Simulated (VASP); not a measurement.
# ScAl (Fm-3m) in VASP: a series of runs

ScAl is run at these levels: PBE; tasks: single point, relaxation of cell and atoms.

Program: VASP 6.6.1. These are calculated values, not measurements. Logs are shortened: lines on timing, memory, paths and dates and some standing lists are left out, and cuts for length are marked.

## (1) The cell of the first run

It takes space group Fm-3m (No. 225, cubic). The conventional cell has a = 5.662 Å, b = 5.662 Å, c = 5.662 Å, α = 90.00°, β = 90.00°, γ = 90.00°. Sc (site symmetry m-3m) has 6 Al at 2.83 Å within 3.7 Å. Al (site symmetry m-3m) has 6 Sc at 2.83 Å within 3.7 Å.

The cell was generated, and may not be a known phase.

## (2) Single point, PBE, collinear spin

Contents of INCAR:

```
SYSTEM = ScAl
ALGO = Normal
EDIFF = 1E-6
ENCUT = 500
GGA = PE
GGA_COMPAT = .FALSE.
ISIF = 2
ISMEAR = 0
ISPIN = 2
LASPH = .TRUE.
LCHARG = .TRUE.
LELF = .TRUE.
LMAXMIX = 4
LORBIT = 11
LREAL = .FALSE.
LVHAR = .TRUE.
LWAVE = .FALSE.
MAGMOM = 1 0
NBANDS = 18
NELM = 200
PREC = Accurate
SIGMA = 0.1
```

Contents of KPOINTS:

```
k-points
0
G
  6 6 6
  0 0 0
```

Contents of POSCAR:

```
ScAl
1.0
    0.0000000000      2.8308514316      2.8308514316
    2.8308514316      0.0000000000      2.8308514316
    2.8308514316      2.8308514316      0.0000000000
Sc Al
1 1
Direct
    0.0000000000      0.0000000000      0.0000000000
    0.5000000000      0.5000000000      0.5000000000
```

Potentials or basis: VASP PAW PBE potentials, release 64 (Sc_sv, Al).

Run with:

```
$ cat potpaw_PBE.64/Sc_sv/POTCAR potpaw_PBE.64/Al/POTCAR > POTCAR
$ mpirun -np 1 vasp_std > vasp.out
```

OUTCAR:

```text
SYSTEM = ScAl
   EDIFF = 1E-6
   ENCUT = 500
   GGA = PE
   ISIF = 2
   ISMEAR = 0
   ISPIN = 2
   LASPH = .TRUE.
   LORBIT = 11
   LREAL = .FALSE.
   NELM = 200
   PREC = Accurate

 ion  position               nearest neighbor table
   1  0.000  0.000  0.000-   2 2.83   2 2.83   2 2.83   2 2.83   2 2.83   2 2.83
   2  0.500  0.500  0.500-   1 2.83   1 2.83   1 2.83   1 2.83   1 2.83   1 2.83

  LATTYP: Found a face centered cubic cell.
 ALAT       =     5.6617028632

  Lattice vectors:

 A1 = (   0.0000000000,   2.8308514316,   2.8308514316)
 A2 = (   2.8308514316,   0.0000000000,   2.8308514316)
 A3 = (   2.8308514316,   2.8308514316,   0.0000000000)

Analysis of symmetry for initial positions (statically):
=====================================================================
 Subroutine PRICEL returns:
 Original cell was already a primitive cell.

 Routine SETGRP: Setting up the symmetry group for a
 face centered cubic supercell.

 Subroutine GETGRP returns: Found 48 space group operations
 (whereof 48 operations were pure point group operations)
 out of a pool of 48 trial point group operations.

The static configuration has the point symmetry O_h .

Analysis of symmetry for dynamics (positions and initial velocities):
=====================================================================
 Subroutine PRICEL returns:
 Original cell was already a primitive cell.

 Routine SETGRP: Setting up the symmetry group for a
 face centered cubic supercell.

 Subroutine GETGRP returns: Found 48 space group operations
 (whereof 48 operations were pure point group operations)
 out of a pool of 48 trial point group operations.

The dynamic configuration has the point symmetry O_h .

Analysis of structural, dynamic, and magnetic symmetry:
=====================================================================
 Subroutine PRICEL returns:
 Original cell was already a primitive cell.

 Routine SETGRP: Setting up the symmetry group for a
 face centered cubic supercell.

 Subroutine GETGRP returns: Found 48 space group operations
 (whereof 48 operations were pure point group operations)
 out of a pool of 48 trial point group operations.

The overall configuration has the point symmetry O_h .

 Subroutine INISYM returns: Found 48 space group operations
 (whereof 48 operations are pure point group operations),
 and found     1 'primitive' translations

----------------------------------------------------------------------------------------

                                     Primitive cell

  volume of cell :      45.3713

  direct lattice vectors                    reciprocal lattice vectors
     0.000000000  2.830851432  2.830851432    -0.176625306  0.176625306  0.176625306
     2.830851432  0.000000000  2.830851432     0.176625306 -0.176625306  0.176625306
     2.830851432  2.830851432  0.000000000     0.176625306  0.176625306 -0.176625306

  length of vectors
     4.003428488  4.003428488  4.003428488     0.305924004  0.305924004  0.305924004

  position of ions in fractional coordinates (direct lattice)
     0.000000000  0.000000000  0.000000000
     0.500000000  0.500000000  0.500000000

  ion indices of the primitive-cell ions
   primitive index   ion index
                 1           1
                 2           2

----------------------------------------------------------------------------------------

 KPOINTS: k-points

Automatic generation of k-mesh.
 Grid dimensions read from file:
 generate k-points for:    6    6    6

 Generating k-lattice:

  Cartesian coordinates                     Fractional coordinates (reciprocal lattice)
    -0.029437551  0.029437551  0.029437551     0.166666667  0.000000000  0.000000000
     0.029437551 -0.029437551  0.029437551     0.000000000  0.166666667  0.000000000
     0.029437551  0.029437551 -0.029437551     0.000000000  0.000000000  0.166666667

  Length of vectors
     0.050987334  0.050987334  0.050987334

  Shift w.r.t. Gamma in fractional coordinates (k-lattice)
     0.000000000  0.000000000  0.000000000

 Subroutine IBZKPT returns following result:
 ===========================================

 Found     16 irreducible k-points:

 Following reciprocal coordinates:
            Coordinates               Weight
  0.000000  0.000000  0.000000      1.000000
  0.166667  0.000000  0.000000      8.000000
  0.333333  0.000000  0.000000      8.000000
  0.500000  0.000000  0.000000      4.000000
  0.166667  0.166667  0.000000      6.000000
  0.333333  0.166667  0.000000     24.000000
[... 8 lines left out ...]
 -0.333333  0.333333  0.166667     24.000000
 -0.333333  0.500000  0.166667     12.000000
   k-points           NKPTS =     16   k-points in BZ     NKDIM =     16   number of bands    NBANDS=     18
   number of dos      NEDOS =    301   number of ions     NIONS =      2
   total plane-waves  NPLWV =  27000
   dimension x,y,z NGX =    30 NGY =   30 NGZ =   30
   dimension x,y,z NGXF=    60 NGYF=   60 NGZF=   60
   ions per type =               1   1
   NGX,Y,Z   is equivalent  to a cutoff of  12.46, 12.46, 12.46 a.u.
   NGXF,Y,Z  is equivalent  to a cutoff of  24.92, 24.92, 24.92 a.u.
 SYSTEM =  ScAl
   PREC   = accura    normal or accurate (medium, high low for compatibility)
   ISTART =      0    job   : 0-new  1-cont  2-samecut
   ICHARG =      2    charge: 1-file 2-atom 10-const
   ISPIN  =      2    spin polarized calculation?
   LNONCOLLINEAR =      F non collinear calculations
   LSORBIT =      F    spin-orbit coupling
   LASPH  =      T    aspherical Exc in radial PAW
   ENCUT  =  500.0 eV  36.75 Ry    6.06 a.u.   7.30  7.30  7.30*2*pi/ulx,y,z
   NELM   =    200;   NELMIN=  2; NELMDL= -5     # of ELM steps
   EDIFF  = 0.1E-05   stopping-criterion for ELM
   LREAL  =      F    real-space projection
[... 7 lines left out ...]
   TEBEG  =    0.0;   TEEND  =   0.0 temperature during run
   PSTRESS=    0.0 pullay stress
   NELECT =      14.0000    total number of electrons
   NUPDOWN=      -1.0000    fix difference up-down
   EMIN   =  10.00;   EMAX   =-10.00  energy-range for DOS
   EFERMI =   0.00;   METHOD = LEGACY
   ISMEAR =     0;   SIGMA  =   0.10  broadening in eV -4-tet -1-fermi 0-gaus
   EFERMI_NEDOS =   21; number of points for ismear=-14 and -15
   IALGO  =     38    algorithm
   IMIX   =      4    mixing-type and parameters
     AMIX     =   0.40;   BMIX     =  1.00
     AMIX_MAG =   1.60;   BMIX_MAG =  1.00
  volume/ion in A,a.u.               =      22.69       153.09
  Fermi-wavevector in a.u.,A,eV,Ry     =   1.106260  2.090528 16.650954  1.223811
  Thomas-Fermi vector in A             =   2.242758
   LORBIT       =     11    0 simple, 1 ext, 2 COOP (PROOUT), +10 PAW based schemes
   GGA     = PE    functional components
   LHFCALC =     F    Hartree Fock is set to
   AEXX    =    0.0000 exact exchange contribution
   IVDW    =     0    specifies the selected vdW correction
   LEPSILON=     F    determine dielectric tensor
   LRPA    =     F    only Hartree local field effects (RPA)
 spin polarized calculation
 Gauss-broadening in eV      SIGMA  =   0.10
  energy-cutoff  :      500.00
  volume of cell :       45.37
 maximum number of plane-waves:      1167
 NGX is ok and might be reduce to    30
   NGX = 15   NGY = 15   NGZ = 15

 number of electron      13.9999999 magnetization       0.0042950

 Free energy of the ion-electron system (eV)
  ---------------------------------------------------
  ext. energy  EPLUGINS =         0.00000000
  ---------------------------------------------------
  free energy    TOTEN  =        -9.74439423 eV

  energy without entropy =       -9.72886509  energy(sigma->0) =       -9.73662966

 E-fermi :   4.2171     XC(G=0):  -9.6027

 val. band max:        4.1730565256   @ k =  -0.3333   0.3333   0.1667
 cond. band min:       4.2688355131   @ k =  -0.3333   0.1667   0.0000
 fundamental gap:      0.0957789875
 Fermi energy:         4.2171429744

 spin component 1

 k-point     1 :       0.0000    0.0000    0.0000
  band No.  band energies     occupation
      1     -45.1833      1.00000
      2     -23.8055      1.00000
      3     -23.8055      1.00000
      4     -23.8055      1.00000
      5      -3.0135      1.00000
      6       5.2936      0.00000
[... 10 lines left out ...]
     17      14.5818      0.00000
     18      14.5818      0.00000

 k-point     2 :       0.1667    0.0000    0.0000
  band No.  band energies     occupation
      1     -45.1823      1.00000
      2     -23.8197      1.00000
      3     -23.8075      1.00000
      4     -23.8075      1.00000
      5      -2.6086      1.00000
      6       4.5396      0.00000
[... 10 lines left out ...]
     17      14.5813      0.00000
     18      15.9313      0.00000
[... 274 lines left out ...]
 k-point    16 :      -0.3333    0.5000    0.1667
  band No.  band energies     occupation
      1     -45.1779      1.00000
      2     -23.8487      1.00000
      3     -23.8337      1.00000
      4     -23.8269      1.00000
      5       0.1463      1.00000
      6       2.4902      1.00000
[... 10 lines left out ...]
     17      16.0731      0.00000
     18      18.3550      0.00000
 Fermi energy:         4.2171429744

 spin component 2

 k-point     1 :       0.0000    0.0000    0.0000
  band No.  band energies     occupation
      1     -45.1817      1.00000
      2     -23.8038      1.00000
      3     -23.8038      1.00000
      4     -23.8038      1.00000
      5      -3.0119      1.00000
      6       5.2948      0.00000
[... 10 lines left out ...]
     17      14.5831      0.00000
     18      14.5831      0.00000

 k-point     2 :       0.1667    0.0000    0.0000
  band No.  band energies     occupation
      1     -45.1807      1.00000
      2     -23.8180      1.00000
      3     -23.8058      1.00000
      4     -23.8058      1.00000
      5      -2.6070      1.00000
      6       4.5409      0.00000
[... 10 lines left out ...]
     17      14.5819      0.00000
     18      15.9330      0.00000
[... 274 lines left out ...]
 k-point    16 :      -0.3333    0.5000    0.1667
  band No.  band energies     occupation
      1     -45.1763      1.00000
      2     -23.8470      1.00000
      3     -23.8320      1.00000
      4     -23.8252      1.00000
      5       0.1484      1.00000
      6       2.4915      1.00000
[... 10 lines left out ...]
     17      16.0749      0.00000
     18      18.3565      0.00000

------------------------ aborting loop because EDIFF is reached ----------------------------------------

  FORCE on cell =-STRESS in cart. coord.  units (eV):
  Direction    XX          YY          ZZ          XY          YZ          ZX
  --------------------------------------------------------------------------------------
  -------------------------------------------------------------------------------------
  Total        0.0053220      0.0053220      0.0053220     -0.0000000     -0.0000000      0.0000000
  in kB        0.1879338      0.1879338      0.1879338     -0.0000000     -0.0000000      0.0000000
  external PRESSURE =       0.1879338 kB  Pullay stress =       0.0000000 kB

 VOLUME and BASIS-vectors are now :
 -----------------------------------------------------------------------------
  energy-cutoff  :      500.00
  volume of cell :       45.37
      direct lattice vectors                 reciprocal lattice vectors
     0.000000000  2.830851432  2.830851432    -0.176625306  0.176625306  0.176625306
     2.830851432  0.000000000  2.830851432     0.176625306 -0.176625306  0.176625306
     2.830851432  2.830851432  0.000000000     0.176625306  0.176625306 -0.176625306

 POSITION                                       TOTAL-FORCE (eV/Angst)
 -----------------------------------------------------------------------------------
      0.00000      0.00000      0.00000        -0.000000     -0.000000     -0.000000
      2.83085      2.83085      2.83085         0.000000      0.000000      0.000000
 -----------------------------------------------------------------------------------
    total drift:                               -0.000000      0.000000      0.000000

  FREE ENERGIE OF THE ION-ELECTRON SYSTEM (eV)
  ---------------------------------------------------
  free  energy   TOTEN  =        -9.7443942284 eV

  energy  without entropy=       -9.7288650890  energy(sigma->0) =       -9.73662966

 total charge

# of ion       s       p       d       tot
------------------------------------------
    1        2.202   6.112   1.072   9.386
    2        0.504   0.335   0.000   0.839
--------------------------------------------------
tot          2.706   6.447   1.072  10.224

 magnetization (x)

# of ion       s       p       d       tot
------------------------------------------
    1        0.000   0.000   0.002   0.002
    2       -0.000   0.000   0.000   0.000
--------------------------------------------------
tot          0.000   0.000   0.002   0.002
```

It took 58 s on 1 thread of Intel Xeon (Emerald Rapids), shared host; peak memory 0.19 GiB.

Results:

```yaml
Free_energy: -9.7444 eV
Pressure: 0.0 GPa
Band_gap_on_the_k_mesh: zero (filled and empty bands overlap)
Net_moment: 0.00 μB per cell
Valence_electrons_inside_the_program's_atomic_spheres: Sc 9.39; Al 0.84
```

Levels at points of the mesh, in eV from the Fermi level:
Spin up:
```tsv
k point	band 4	band 5	band 6	band 7	band 8	band 9	band 10	band 11
(0.00, 0.00, 0.00)	-28.02	-7.23	1.08	1.08	1.08	1.45	1.45	4.39
(0.50, 0.00, 0.00)	-28.03	-4.36	-3.24	-0.10	-0.10	2.56	2.56	3.08
(0.50, 0.50, 0.00)	-28.04	-4.37	-1.95	-0.37	1.53	1.53	2.07	2.89
```
Spin down:
```
           k point  band 4  band 5  band 6  band 7  band 8  band 9  band 10  band 11
(0.00, 0.00, 0.00)  -28.02   -7.23    1.08    1.08    1.08    1.46     1.46     4.40
(0.50, 0.00, 0.00)  -28.03   -4.36   -3.24   -0.10   -0.10    2.56     2.56     3.08
(0.50, 0.50, 0.00)  -28.04   -4.37   -1.95   -0.37    1.53    1.53     2.07     2.89
```

(Continued in part 2 of 2.)

The gap in the log of VASP goes by the Fermi energy; the results here count the filled bands.